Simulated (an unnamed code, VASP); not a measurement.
## Al in VASP and in the unnamed code

File INCAR:

```
SYSTEM = Al
ALGO = Normal
EDIFF = 1E-6
ENCUT = 520
GGA = PS
ISIF = 2
ISMEAR = 0
LASPH = .True.
LCHARG = .False.
LREAL = .False.
LWAVE = .False.
NBANDS = 8
NELM = 100
PREC = Accurate
SIGMA = 0.15
```

Contents of KPOINTS:

```
k-points
0
Gamma
  20 20 20
  0 0 0
```

File POSCAR:

```
Al
1.0
   -1.5912186900      1.6051418535      1.6051418535
    1.5912186900     -1.5772955265      1.5772955265
    1.5912186900      1.5772955265     -1.5772955265
Al
1
Direct
    0.0000000000      0.0000000000      0.0000000000
```

Input for the unnamed code:

```yaml
crystal:
  lattice:
    - [-1.59121869, 1.6051418535, 1.6051418535]
    - [1.59121869, -1.5772955265, 1.5772955265]
    - [1.59121869, 1.5772955265, -1.5772955265]
  atoms:
    - { symbol: Al, position: [0.0, 0.0, 0.0] }
basis:
  ecutwfc: 420
kpoints:
  mp_grid: { grid: [20, 20, 20] }
hamiltonian:
  xc: pbesol
scf:
  occupations: { method: gaussian, width: 0.15 }
output:
  forces: true
  stress: true
  eigenvalues: true
```

Change from the starting cell: strain +0.0175 x Voigt [0, 0, 0, 1, 0, 0], atoms carried along.

Alike in both runs: task single point; functional PBEsol; k mesh 20 × 20 × 20; occupations gaussian, width 0.15 eV; no spin polarisation.

|  | VASP | unnamed code |
| --- | --- | --- |
| version | VASP 6.6.1 | unnamed code |
| potentials or method | VASP PAW PBE potentials, release 64 (Al) | scalar-relativistic, plane waves, PAW |
| plane-wave cutoff (eV) | 520 | 420 |
| valence electrons in the cell | 3 | 3 |

```tsv
	VASP	unnamed code	unnamed code less VASP
gap on the k mesh at the Fermi level (eV)	none	none	-
pressure (GPa)	2.3	2.2	-0.07
traceless stress, the component that is largest in VASP (GPa)	-0.75	-0.74	+0.005
```

VASP's potentials were made for PBE, not for PBEsol. A gap of «none» marks a metal or a gap that the smearing closes.

Run times:

|  | VASP | unnamed code |
| --- | --- | --- |
| wall time | not given | 4.4 s |
| run on | 1 core | 1 thread |
| processor | Intel Xeon Platinum 8259CL (Skylake/Cascade Lake) | Intel Xeon Platinum 8488C (Sapphire Rapids) |
| launch command | `mpirun -np 1 vasp_std > vasp.out` | `dft run input.yaml --threads 1 --pin off --max-ram 2560MiB --backend cpu --events-out ev --progress --plain --runs-dir out` |

Each time is that of a single run on a host shared with other jobs, which can slow it. A time includes anything else that the run computed. The unnamed code was a development build.
